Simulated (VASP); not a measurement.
# BaTe in VASP: further runs, part 2 of 2

VASP 6.6.1. Earlier steps stand in the parts before.

## (4) Single point, PBEsol (strain -0.040 along x and y, -0.080 along z)

Input file INCAR:

```
PREC = Accurate ; ENCUT = 520
EDIFF = 1E-6 ; ISMEAR = 0
SIGMA = 0.05 ; LREAL = False
LASPH = True ; NELM = 100
ALGO = Normal ; ISIF = 2
LWAVE = False ; LCHARG = False
GGA = PS ; NBANDS = 15
```

Input file KPOINTS:

```
regular mesh
0
Gamma
  6 6 6
```

Input file POSCAR:

```
BaTe
1.0
    4.0919673600      0.0000000000      0.0000000000
    0.0000000000      4.0919673600      0.0000000000
    0.0000000000      0.0000000000      3.9214687200
Ba Te
1 1
Direct
    0.0000000000      0.0000000000      0.0000000000
    0.5000000000      0.5000000000      0.5000000000
```

Potentials or basis: VASP PAW PBE potentials, release 64 (Ba_sv, Te).

Command:

```bash
$ cat potpaw_PBE.64/Ba_sv/POTCAR potpaw_PBE.64/Te/POTCAR > POTCAR
$ mpirun -np 1 vasp_std > vasp.out
```

OUTCAR:

```text
PREC = Accurate
   ENCUT = 520
   EDIFF = 1E-6
   ISMEAR = 0
   LREAL = False
   LASPH = True
   NELM = 100
   ISIF = 2
   GGA = PS

 ion  position               nearest neighbor table
   1  0.000  0.000  0.000-   2 3.50   2 3.50   2 3.50   2 3.50   2 3.50   2 3.50   2 3.50   2 3.50

   2  0.500  0.500  0.500-   1 3.50   1 3.50   1 3.50   1 3.50   1 3.50   1 3.50   1 3.50   1 3.50

  LATTYP: Found a simple tetragonal cell.
 ALAT       =     4.0919673600
 C/A-ratio  =     0.9583333333

  Lattice vectors:

 A1 = (   4.0919673600,   0.0000000000,   0.0000000000)
 A2 = (   0.0000000000,   4.0919673600,   0.0000000000)
 A3 = (   0.0000000000,   0.0000000000,   3.9214687200)

Analysis of symmetry for initial positions (statically):
=====================================================================
 Subroutine PRICEL returns:
 Original cell was already a primitive cell.

 Routine SETGRP: Setting up the symmetry group for a
 simple tetragonal supercell.

 Subroutine GETGRP returns: Found 16 space group operations
 (whereof 16 operations were pure point group operations)
 out of a pool of 16 trial point group operations.

The static configuration has the point symmetry D_4h.

Analysis of symmetry for dynamics (positions and initial velocities):
=====================================================================
 Subroutine PRICEL returns:
 Original cell was already a primitive cell.

 Routine SETGRP: Setting up the symmetry group for a
 simple tetragonal supercell.

 Subroutine GETGRP returns: Found 16 space group operations
 (whereof 16 operations were pure point group operations)
 out of a pool of 16 trial point group operations.

The dynamic configuration has the point symmetry D_4h.

 Subroutine INISYM returns: Found 16 space group operations
 (whereof 16 operations are pure point group operations),
 and found     1 'primitive' translations

----------------------------------------------------------------------------------------
[... 122 lines left out ...]
   LEPSILON=     F    determine dielectric tensor
   LRPA    =     F    only Hartree local field effects (RPA)
 non-spin polarized calculation
 Gauss-broadening in eV      SIGMA  =   0.05
  energy-cutoff  :      520.00
  volume of cell :       65.66
 maximum number of plane-waves:      1784
   NGX = 15   NGY = 15   NGZ = 15

 number of electron      16.0000000 magnetization

 Free energy of the ion-electron system (eV)
  ---------------------------------------------------
  ext. energy  EPLUGINS =         0.00000000
  ---------------------------------------------------
  free energy    TOTEN  =        -8.80199100 eV

  energy without entropy =       -8.80176469  energy(sigma->0) =       -8.80187785

 E-fermi :   5.2691     XC(G=0):  -9.6379

 val. band max:        5.2431614713   @ k =   0.0000   0.0000   0.0000
 cond. band min:       5.3067973510   @ k =   0.0000   0.0000   0.0000
 fundamental gap:      0.0636358798
 Fermi energy:         5.2690866300

 k-point     1 :       0.0000    0.0000    0.0000
  band No.  band energies     occupation
      1     -22.8454      2.00000
      2      -7.8622      2.00000
      3      -7.8622      2.00000
      4      -7.7753      2.00000
      5      -5.9524      2.00000
      6       4.5478      2.00000
      7       4.5478      2.00000
      8       4.9736      2.00000
      9       5.2432      1.53661
     10       5.3068      0.28614
     11       8.2882      0.00000
     12       9.6790      0.00000
     13      10.0661      0.00000
     14      10.0661      0.00000
[... 401 lines left out ...]
      2      -8.5189      2.00000
      3      -8.3615      2.00000
      4      -7.7011      2.00000
      5      -5.0168      2.00000
      6       2.2595      2.00000
      7       2.8968      2.00000
      8       4.4828      2.00000
      9       6.3967      0.00000
     10       8.0011      0.00000
     11       8.0552      0.00000
     12       8.6918      0.00000
     13      10.5392      0.00000
     14      12.1321      0.00000
     15      12.8481      0.00000

 [... further k-points ...]

------------------------ aborting loop because EDIFF is reached ----------------------------------------

  FORCE on cell =-STRESS in cart. coord.  units (eV):
  Direction    XX          YY          ZZ          XY          YZ          ZX
  --------------------------------------------------------------------------------------
  -------------------------------------------------------------------------------------
  Total        1.5869609      1.5869609      2.9611573      0.0000000      0.0000000      0.0000000
  in kB       38.7225304     38.7225304     72.2535166      0.0000000      0.0000000      0.0000000
  external PRESSURE =      49.8995258 kB  Pullay stress =       0.0000000 kB

 VOLUME and BASIS-vectors are now :
 -----------------------------------------------------------------------------
  energy-cutoff  :      520.00
  volume of cell :       65.66
      direct lattice vectors                 reciprocal lattice vectors
     4.091967360  0.000000000  0.000000000     0.244381226  0.000000000  0.000000000
     0.000000000  4.091967360  0.000000000     0.000000000  0.244381226  0.000000000
     0.000000000  0.000000000  3.921468720     0.000000000  0.000000000  0.255006497

 POSITION                                       TOTAL-FORCE (eV/Angst)
 -----------------------------------------------------------------------------------
      0.00000      0.00000      0.00000         0.000000      0.000000      0.000000
      2.04598      2.04598      1.96073         0.000000      0.000000      0.000000
 -----------------------------------------------------------------------------------
    total drift:                                0.000000     -0.000000     -0.000000

  FREE ENERGIE OF THE ION-ELECTRON SYSTEM (eV)
  ---------------------------------------------------
  free  energy   TOTEN  =        -8.8019910034 eV

  energy  without entropy=       -8.8017646924  energy(sigma->0) =       -8.80187785
```

OSZICAR:

```text
N       E                     dE             d eps       ncg     rms          rms(c)
DAV:   1     0.771273370656E+02    0.77127E+02   -0.65901E+03  1200   0.922E+02
DAV:   2    -0.474020980496E+01   -0.81868E+02   -0.75709E+02  1664   0.160E+02
DAV:   3    -0.882130869068E+01   -0.40811E+01   -0.40554E+01  1644   0.370E+01
DAV:   4    -0.889403189075E+01   -0.72723E-01   -0.72712E-01  1472   0.526E+00
DAV:   5    -0.889584510676E+01   -0.18132E-02   -0.18132E-02  1641   0.724E-01    0.468E+00
DAV:   6    -0.881284845482E+01    0.82997E-01   -0.64397E-02  1431   0.175E+00    0.295E+00
DAV:   7    -0.880234787130E+01    0.10501E-01   -0.69905E-02  1505   0.172E+00    0.617E-01
DAV:   8    -0.880196967572E+01    0.37820E-03   -0.13283E-02  1284   0.682E-01    0.167E-01
DAV:   9    -0.880197888339E+01   -0.92077E-05   -0.75479E-04  1438   0.200E-01    0.729E-02
DAV:  10    -0.880199026086E+01   -0.11377E-04   -0.11981E-04  1487   0.838E-02    0.183E-02
DAV:  11    -0.880199350990E+01   -0.32490E-05   -0.42493E-05  1424   0.361E-02    0.177E-02
DAV:  12    -0.880199237414E+01    0.11358E-05   -0.34884E-06  1487   0.116E-02    0.109E-02
DAV:  13    -0.880199098674E+01    0.13874E-05   -0.12091E-06  1206   0.594E-03    0.282E-03
DAV:  14    -0.880199100343E+01   -0.16684E-07   -0.47797E-07   712   0.327E-03
   1 F= -.88019910E+01 E0= -.88018778E+01  d E =-.226311E-03
```

It took 23 s on 1 thread of Intel Xeon Platinum 8488C (Sapphire Rapids), shared host; peak memory 0.19 GiB.

Results:

- Free energy: -8.8020 eV
- Pressure: 5.0 GPa
- Band gap on the k mesh: zero (bands 8 and 9 overlap by 0.07 eV)

Caveat: the cell differs from its parent crystal (strain -0.040 along x and y, -0.080 along z); the cell stands under pressure; semilocal functionals underestimate gaps, and a narrow one can read as zero; the PAW data sets were made with another functional, which shifts forces and pressure a little; spin-orbit coupling is left out, which moves the levels of the heavy elements.

## (5) Overview

```tsv
cell	gap on the mesh (eV)	pressure (GPa)
a = 4.603 Å, 2 atoms	1.03	-5.5
a = 3.921, b = 3.921, c = 4.092 Å, 2 atoms	none	7.6
a = 4.092, b = 4.092, c = 3.921 Å, 2 atoms	none	5.0
```

Alike in all rows: task single point; level PBEsol; potentials or basis VASP PAW PBE potentials, release 64 (Ba_sv, Te); no spin polarisation; k mesh 6 × 6 × 6; cutoff (eV) 520; smearing gaussian 0.05 eV.

Caveats: the PAW data sets were made with another functional, which shifts forces and pressure a little; spin-orbit coupling is left out, which moves the levels of the heavy elements; the cell stands under pressure (at least some runs); semilocal functionals underestimate gaps, and a narrow one can read as zero (at least some runs); the cell stands under tension (at least some runs).

Total energies depend on the potentials used, so only differences within one code and one set of settings carry meaning.

The gap in the log of VASP goes by the Fermi energy; the results here count the filled bands.